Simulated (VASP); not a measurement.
# CmFeSi (P-6m2) in VASP: notebook

The runs below take CmFeSi through relaxation of shape and atoms at fixed volume, single point, with PBEsol.

All numbers are computed with VASP 6.6.1; they aren't measurements. Logs are shortened: lines on timing, memory, paths and dates and some standing lists are left out, and cuts for length are marked.

## 1. The cell of the first run

It takes space group P-6m2 (No. 187, hexagonal). The conventional cell has a = 4.063 Å, b = 4.063 Å, c = 4.375 Å, α = 90.00°, β = 90.00°, γ = 120.00°. Within 4.2 Å of Cm (site symmetry -6m2) lie 6 Fe at 3.21 Å and 6 Si at 3.21 Å and 6 Cm at 4.06 Å. Within 3.3 Å of Fe (site symmetry -6m2) lie 3 Si at 2.35 Å and 6 Cm at 3.21 Å. Si (site symmetry -6m2) has 3 Fe at 2.35 Å and 6 Cm at 3.21 Å within 3.3 Å.

## 2. Relaxation of shape and atoms at fixed volume, PBEsol, collinear spin, ferrimagnetic start

INCAR

```
  ALGO = Normal
  EDIFF = 1E-6
  EDIFFG = -0.04
  ENCUT = 600
  GGA = PS
  IBRION = 2
  ISIF = 4
  ISMEAR = 0
  ISPIN = 2
  LASPH = True
  LCHARG = False
  LMAXMIX = 6
  LORBIT = 11
  LREAL = False
  LWAVE = False
  MAGMOM = 7.51 -1.66 0
  NELM = 150
  NSW = 60
  PREC = Accurate
  SIGMA = 0.05
```

KPOINTS

```
k-points
0
Gamma
  6 6 4
```

POSCAR

```
CmFeSi
1.0
    4.0628360861      0.0000000000      0.0000000000
   -2.0314180430      3.5185192620      0.0000000000
    0.0000000000      0.0000000000      4.3754997673
Cm Fe Si
1 1 1
Direct
    0.0000000000      0.0000000000      0.0000000000
    0.6666666667      0.3333333333      0.5000000000
    0.3333333333      0.6666666667      0.5000000000
```

Potentials or basis: VASP PAW PBE potentials, release 64 (Cm, Fe, Si).

The run is started by

```bash
$ cat potpaw_PBE.64/Cm/POTCAR potpaw_PBE.64/Fe/POTCAR potpaw_PBE.64/Si/POTCAR > POTCAR
$ mpirun -np 1 vasp_std > vasp.out
```

OUTCAR:

```text
EDIFF = 1E-6
   EDIFFG = -0.04
   ENCUT = 600
   GGA = PS
   IBRION = 2
   ISIF = 4
   ISMEAR = 0
   ISPIN = 2
   LASPH = True
   LORBIT = 11
   LREAL = False
   NELM = 150
   NSW = 60
   PREC = Accurate

 ion  position               nearest neighbor table
   1  0.000  0.000  0.000-   2 3.21   3 3.21   2 3.21   3 3.21   3 3.21   3 3.21   2 3.21   2 3.21
                             2 3.21   2 3.21   3 3.21   3 3.21
   2  0.667  0.333  0.500-   3 2.35   3 2.35   3 2.35   1 3.21   1 3.21   1 3.21   1 3.21   1 3.21
                             1 3.21
   3  0.333  0.667  0.500-   2 2.35   2 2.35   2 2.35   1 3.21   1 3.21   1 3.21   1 3.21   1 3.21
                             1 3.21

  LATTYP: Found a hexagonal cell.
 ALAT       =     4.0628360861
 C/A-ratio  =     1.0769570011

  Lattice vectors:

 A1 = (   4.0628360861,   0.0000000000,   0.0000000000)
 A2 = (  -2.0314180430,   3.5185192620,   0.0000000000)
 A3 = (   0.0000000000,   0.0000000000,   4.3754997673)

Analysis of symmetry for initial positions (statically):
=====================================================================
 Subroutine PRICEL returns:
 Original cell was already a primitive cell.

 Routine SETGRP: Setting up the symmetry group for a
 hexagonal supercell.

 Subroutine GETGRP returns: Found 12 space group operations
 (whereof 12 operations were pure point group operations)
 out of a pool of 24 trial point group operations.

The static configuration has the point symmetry D_3h.

Analysis of symmetry for dynamics (positions and initial velocities):
=====================================================================
 Subroutine PRICEL returns:
 Original cell was already a primitive cell.

 Routine SETGRP: Setting up the symmetry group for a
 hexagonal supercell.

 Subroutine GETGRP returns: Found 12 space group operations
 (whereof 12 operations were pure point group operations)
 out of a pool of 24 trial point group operations.

The dynamic configuration has the point symmetry D_3h.

Analysis of structural, dynamic, and magnetic symmetry:
=====================================================================
 Subroutine PRICEL returns:
 Original cell was already a primitive cell.

 Routine SETGRP: Setting up the symmetry group for a
 hexagonal supercell.

 Subroutine GETGRP returns: Found 12 space group operations
 (whereof 12 operations were pure point group operations)
 out of a pool of 24 trial point group operations.

The overall configuration has the point symmetry D_3h.

 Subroutine INISYM returns: Found 12 space group operations
 (whereof 12 operations are pure point group operations),
 and found     1 'primitive' translations

----------------------------------------------------------------------------------------

                                     Primitive cell

  volume of cell :      62.5485

  direct lattice vectors                    reciprocal lattice vectors
     4.062836086  0.000000000  0.000000000     0.246133484  0.142105233  0.000000000
    -2.031418043  3.518519262  0.000000000     0.000000000  0.284210466  0.000000000
     0.000000000  0.000000000  4.375499767     0.000000000  0.000000000  0.228545321

  length of vectors
     4.062836086  4.062836086  4.375499767     0.284210466  0.284210466  0.228545321

  position of ions in fractional coordinates (direct lattice)
     0.000000000  0.000000000  0.000000000
     0.666666667  0.333333333  0.500000000
     0.333333333  0.666666667  0.500000000

  ion indices of the primitive-cell ions
   primitive index   ion index
                 1           1
                 2           2
                 3           3

----------------------------------------------------------------------------------------

 KPOINTS: k-points

Automatic generation of k-mesh.
 Grid dimensions read from file:
 generate k-points for:    6    6    4

 Generating k-lattice:

  Cartesian coordinates                     Fractional coordinates (reciprocal lattice)
     0.041022247  0.023684206  0.000000000     0.166666667 -0.000000000  0.000000000
     0.000000000  0.047368411  0.000000000     0.000000000  0.166666667  0.000000000
     0.000000000  0.000000000  0.057136330     0.000000000  0.000000000  0.250000000

  Length of vectors
     0.047368411  0.047368411  0.057136330

  Shift w.r.t. Gamma in fractional coordinates (k-lattice)
     0.000000000  0.000000000  0.000000000

 Subroutine IBZKPT returns following result:
 ===========================================

 Found     21 irreducible k-points:

 Following reciprocal coordinates:
            Coordinates               Weight
  0.000000  0.000000  0.000000      1.000000
  0.166667  0.000000  0.000000      6.000000
  0.333333 -0.000000  0.000000      6.000000
  0.500000  0.000000  0.000000      3.000000
  0.166667  0.166667  0.000000      6.000000
  0.333333  0.166667  0.000000     12.000000
[... 13 lines left out ...]
  0.333333  0.166667  0.500000     12.000000
  0.333333  0.333333  0.500000      2.000000
   k-points           NKPTS =     21   k-points in BZ     NKDIM =     21   number of bands    NBANDS=     22
   number of dos      NEDOS =    301   number of ions     NIONS =      3
   total plane-waves  NPLWV =  36864
   dimension x,y,z NGX =    32 NGY =   32 NGZ =   36
   dimension x,y,z NGXF=    64 NGYF=   64 NGZF=   72
   ions per type =               1   1   1
   NGX,Y,Z   is equivalent  to a cutoff of  13.09, 13.09, 13.68 a.u.
   NGXF,Y,Z  is equivalent  to a cutoff of  26.19, 26.19, 27.36 a.u.
 SYSTEM =  unknown system
   PREC   = accura    normal or accurate (medium, high low for compatibility)
   ISTART =      0    job   : 0-new  1-cont  2-samecut
   ICHARG =      2    charge: 1-file 2-atom 10-const
   ISPIN  =      2    spin polarized calculation?
   LNONCOLLINEAR =      F non collinear calculations
   LSORBIT =      F    spin-orbit coupling
   LASPH  =      T    aspherical Exc in radial PAW
   ENCUT  =  600.0 eV  44.10 Ry    6.64 a.u.   8.11  8.11  8.74*2*pi/ulx,y,z
   NELM   =    150;   NELMIN=  2; NELMDL= -5     # of ELM steps
   EDIFF  = 0.1E-05   stopping-criterion for ELM
   LREAL  =      F    real-space projection
   EDIFFG = -.4E-01   stopping-criterion for IOM
   NSW    =     60    number of steps for IOM
   IBRION =      2    ionic relax: 0-MD 1-quasi-New 2-CG
   NFREE  =      1    steps in history (QN), initial steepest desc. (CG)
   ISIF   =      4    stress and relaxation
   ISYM   =      2    0-nonsym 1-usesym 2-fastsym
   POTIM  = 0.5000    time-step for ionic-motion
   TEBEG  =    0.0;   TEEND  =   0.0 temperature during run
   PSTRESS=    0.0 pullay stress
   NELECT =      30.0000    total number of electrons
   NUPDOWN=      -1.0000    fix difference up-down
   EMIN   =  10.00;   EMAX   =-10.00  energy-range for DOS
   EFERMI =   0.00;   METHOD = LEGACY
   ISMEAR =     0;   SIGMA  =   0.05  broadening in eV -4-tet -1-fermi 0-gaus
   EFERMI_NEDOS =   21; number of points for ismear=-14 and -15
   IALGO  =     38    algorithm
   IMIX   =      4    mixing-type and parameters
     AMIX     =   0.40;   BMIX     =  1.00
     AMIX_MAG =   1.60;   BMIX_MAG =  1.00
  volume/ion in A,a.u.               =      20.85       140.70
  Fermi-wavevector in a.u.,A,eV,Ry     =   1.281473  2.421634 22.343137  1.642174
  Thomas-Fermi vector in A             =   2.413841
   LORBIT       =     11    0 simple, 1 ext, 2 COOP (PROOUT), +10 PAW based schemes
   GGA     = PS    functional components
   LHFCALC =     F    Hartree Fock is set to
   AEXX    =    0.0000 exact exchange contribution
   IVDW    =     0    specifies the selected vdW correction
   LEPSILON=     F    determine dielectric tensor
   LRPA    =     F    only Hartree local field effects (RPA)
 conjugate gradient relaxation of ions
 spin polarized calculation
 Gauss-broadening in eV      SIGMA  =   0.05
  energy-cutoff  :      600.00
  volume of cell :       62.55
 maximum number of plane-waves:      2103
   NGX = 17   NGY = 17   NGZ = 17

--------------------------------------- Ionic step        1  -------------------------------------------

 number of electron      29.9999998 magnetization       0.1247017

 number of electron      29.9999998 magnetization      -0.8492858

 Free energy of the ion-electron system (eV)
  ---------------------------------------------------
  ext. energy  EPLUGINS =         0.00000000
  ---------------------------------------------------
  free energy    TOTEN  =       -29.34945147 eV

  energy without entropy =      -29.33496697  energy(sigma->0) =      -29.34220922

------------------------ aborting loop because EDIFF is reached ----------------------------------------

  FORCE on cell =-STRESS in cart. coord.  units (eV):
  Direction    XX          YY          ZZ          XY          YZ          ZX
  --------------------------------------------------------------------------------------
  -------------------------------------------------------------------------------------
  Total       -5.8627884     -5.8627884     -7.7781198     -0.0000000      0.0000000      0.0000000
  in kB     -150.1750902   -150.1750902   -199.2362294     -0.0000000      0.0000000      0.0000000
  external PRESSURE =    -166.5288033 kB  Pullay stress =       0.0000000 kB

 VOLUME and BASIS-vectors are now :
 -----------------------------------------------------------------------------
  energy-cutoff  :      600.00
  volume of cell :       62.55
      direct lattice vectors                 reciprocal lattice vectors
     4.062836086  0.000000000  0.000000000     0.246133484  0.142105233  0.000000000
    -2.031418043  3.518519262  0.000000000     0.000000000  0.284210466  0.000000000
     0.000000000  0.000000000  4.375499767     0.000000000  0.000000000  0.228545321
[... 38 lines left out ...]
 POSITION                                       TOTAL-FORCE (eV/Angst)
 -----------------------------------------------------------------------------------
      4.10498     -0.00000      0.00000        -0.000000      0.000000      0.000000
      2.05249      1.18501      2.14306         0.000000     -0.000000      0.000000
     -0.00000      2.37001      2.14306        -0.000000      0.000000      0.000000
 -----------------------------------------------------------------------------------
    total drift:                               -0.000001      0.000000     -0.000000

  FREE ENERGIE OF THE ION-ELECTRON SYSTEM (eV)
  ---------------------------------------------------
  free  energy   TOTEN  =       -29.3797775245 eV

  energy  without entropy=      -29.3653080658  energy(sigma->0) =      -29.37254280

--------------------------------------- Ionic step        3  -------------------------------------------

 number of electron      30.0000001 magnetization      -0.6953663

 Free energy of the ion-electron system (eV)
  ---------------------------------------------------
  ext. energy  EPLUGINS =         0.00000000
  ---------------------------------------------------
  free energy    TOTEN  =       -29.39117574 eV

  energy without entropy =      -29.37616177  energy(sigma->0) =      -29.38366876

 E-fermi :   7.0683     XC(G=0): -11.0692

 val. band max:        7.0681679448   @ k =   0.3333   0.1667   0.2500
 cond. band min:       7.0742849721   @ k =   0.1667   0.1667   0.5000
 fundamental gap:      0.0061170273
 Fermi energy:         7.0682588157

 spin component 1

 k-point     1 :       0.0000    0.0000    0.0000
  band No.  band energies     occupation
      1     -42.3080      1.00000
      2     -12.5798      1.00000
      3     -12.5798      1.00000
      4     -12.5418      1.00000
      5      -1.9145      1.00000
      6       4.7496      1.00000
[... 14 lines left out ...]
     21       8.6843      0.00000
     22      10.6053      0.00000
[... 476 lines left out ...]
 k-point    21 :       0.3333    0.3333    0.5000
  band No.  band energies     occupation
      1     -42.3009      1.00000
      2     -12.7504      1.00000
      3     -12.7343      1.00000
      4     -12.6651      1.00000
      5       0.0425      1.00000
      6       3.3558      1.00000
[... 14 lines left out ...]
     21       7.8790      0.00000
     22      11.1438      0.00000
 Fermi energy:         7.0682588157

 spin component 2

 k-point     1 :       0.0000    0.0000    0.0000
  band No.  band energies     occupation
      1     -42.5575      1.00000
      2     -12.8031      1.00000
      3     -12.7070      1.00000
      4     -12.7070      1.00000
      5      -1.9112      1.00000
      6       4.6180      1.00000
[... 14 lines left out ...]
     21       8.5759      0.00000
     22      10.5684      0.00000
[... 520 lines left out ...]
 POSITION                                       TOTAL-FORCE (eV/Angst)
 -----------------------------------------------------------------------------------
     -0.00000      0.00000      0.00000        -0.000000     -0.000000      0.000000
      2.07298      1.19683      2.10091        -0.000000      0.000000      0.000000
     -0.00000      2.39367      2.10091         0.000000      0.000000      0.000000
 -----------------------------------------------------------------------------------
    total drift:                               -0.000001      0.000000      0.000000

  FREE ENERGIE OF THE ION-ELECTRON SYSTEM (eV)
  ---------------------------------------------------
  free  energy   TOTEN  =       -29.3911757447 eV

  energy  without entropy=      -29.3761617739  energy(sigma->0) =      -29.38366876

 reached required accuracy - stopping structural energy minimisation

 total charge

# of ion       s       p       d       f       tot
--------------------------------------------------
    1        2.163   6.196   0.574   7.198  16.132
    2        0.457   0.362   6.337   0.000   7.156
    3        0.770   0.853   0.000   0.000   1.624
--------------------------------------------------
tot          3.391   7.412   6.912   7.198  24.912

 magnetization (x)

# of ion       s       p       d       f       tot
--------------------------------------------------
    1        0.001   0.010   0.007  -0.462  -0.443
    2       -0.004   0.007  -0.280   0.000  -0.277
    3        0.002   0.005   0.000   0.000   0.006
--------------------------------------------------
tot         -0.001   0.022  -0.273  -0.462  -0.714
```

Run time: 3.2 min. Hardware: 1 thread of Intel Xeon 6975P-C (Granite Rapids), shared host; peak memory 0.29 GiB.

Results:

```
Free energy                                           : -29.3912 eV
Energy gained by relaxing                             : 13.9 meV/atom
Ionic steps                                           : 3
Pressure after relaxing                               : -18.2 GPa
Net moment                                            : -0.70 μB per cell
Site moments                                          : Cm -0.44; Fe -0.28; Si +0.01 μB
Valence electrons inside the program's atomic spheres : Cm 16.13; Fe 7.16; Si 1.62
```

Step by step:
```tsv
step	energy change (eV)	largest force (eV/Å)	pressure (GPa)	volume (Å³)
1	0.0000	0.0000	-16.65	62.55
2	-0.0303	0.0000	-17.55	62.55
3	-0.0417	0.0000	-18.24	62.55
```

Final structure:
```xyz
3
Lattice="4.1460 0.0000 0.0000 -2.0730 3.5905 0.0000 0.0000 0.0000 4.2018" Properties=species:S:1:pos:R:3 pbc="T T T"
Cm    0.0000    0.0000    0.0000
Fe    2.0730    1.1968    2.1009
Si    0.0000    2.3937    2.1009
```

Caveat: the magnetic or orbital state may not be the lowest; the PAW data sets were made with another functional, which shifts forces and pressure a little; spin-orbit coupling is left out, which moves the levels of the heavy elements. The state reached can hang on the start; a lower one may exist.

## 3. Single point, PBEsol, collinear spin, ferrimagnetic start

This run uses another cell than the first one, of 17.56 Å³/atom.

INCAR

```
SYSTEM = CmFeSi
PREC     = Accurate       ! precision mode
ENCUT    = 600            ! plane-wave cutoff, eV
EDIFF    = 1E-6           ! SCF threshold, eV
ISMEAR   = 0              ! smearing method
SIGMA    = 0.05           ! smearing width, eV
LREAL    = .False.        ! projectors in reciprocal space
LASPH    = .True.         ! aspherical terms in the spheres
NELM     = 200            ! most SCF steps
ALGO     = Normal         ! electronic algorithm
ISIF     = 2              ! what is computed and relaxed
LWAVE    = .False.        ! write WAVECAR
LCHARG   = .False.        ! write CHGCAR
ISPIN    = 2              ! spin polarisation
MAGMOM   = 7.24 -1.28 0   ! initial moments
LORBIT   = 11             ! projections on sites
LMAXMIX  = 6              ! l up to which the mixer works
GGA      = PS             ! functional
NBANDS   = 30             ! bands
GGA_COMPAT= .False.
```

KPOINTS

```
regular mesh
0
Gamma
  10 10 8
  0 0 0
```

POSCAR

```
CmFeSi
1.0
    4.0125073004      0.0000000000      0.0000000000
   -2.0062536502      3.4749332550      0.0000000000
    0.0000000000      0.0000000000      3.7781945303
Cm Fe Si
1 1 1
Direct
    0.0000000000      0.0000000000      0.0000000000
    0.6666666667      0.3333333333      0.5000000000
    0.3333333333      0.6666666667      0.5000000000
```

Potentials or basis: VASP PAW PBE potentials, release 64 (Cm, Fe_sv, Si).

The run is started by

```bash
$ cat potpaw_PBE.64/Cm/POTCAR potpaw_PBE.64/Fe_sv/POTCAR potpaw_PBE.64/Si/POTCAR > POTCAR
$ mpirun -np 1 vasp_std > vasp.out
```

Wall time 12 min (1 thread of Intel Xeon Platinum 8259CL at 2.50GHz (Skylake/Cascade Lake), shared host); peak memory 0.4 GiB.

Results (log left out):

| Property | Result |
| --- | --- |
| Free energy | -30.4980 eV |
| Pressure | -8.9 GPa |
| Net moment | -0.89 μB per cell |
| Site moments | Cm +0.35; Fe -1.29; Si +0.02 μB |
| Valence electrons inside the program's atomic spheres | Cm 16.34; Fe 13.82; Si 1.71 |

Stress tensor (GPa, compression positive):
```
 -7.76   0.00   0.00
  0.00  -7.76   0.00
  0.00   0.00 -11.17
```

Levels at points of the mesh, in eV from the Fermi level:
Spin up:
```csv
k point,band 16,band 17,band 18,band 19,band 20,band 21
"(0.00, 0.00, 0.00)",-0.59,-0.59,-0.32,0.63,0.63,0.67
"(0.50, 0.00, 0.00)",-0.82,-0.49,-0.12,0.00,0.18,0.49
"(0.00, 0.00, 0.50)",-0.42,-0.42,-0.32,-0.26,-0.26,0.68
"(0.50, 0.00, 0.50)",-0.65,-0.52,-0.37,0.09,0.20,0.30
```
Spin down:
```csv
k point,band 16,band 17,band 18,band 19,band 20,band 21,band 22,band 23
"(0.00, 0.00, 0.00)",-0.29,-0.17,0.12,0.12,0.23,0.23,0.90,0.90
"(0.50, 0.00, 0.00)",-0.66,-0.29,-0.27,-0.26,-0.05,0.33,0.69,0.87
"(0.00, 0.00, 0.50)",-0.50,-0.50,-0.28,-0.15,0.17,0.68,0.68,2.63
"(0.50, 0.00, 0.50)",-1.01,-0.50,-0.39,-0.33,-0.07,0.25,0.26,0.67
```

Caveat: the magnetic or orbital state may not be the lowest; the cell stands under tension; the PAW data sets were made with another functional, which shifts forces and pressure a little; spin-orbit coupling is left out, which moves the levels of the heavy elements. The state reached can hang on the start; a lower one may exist.
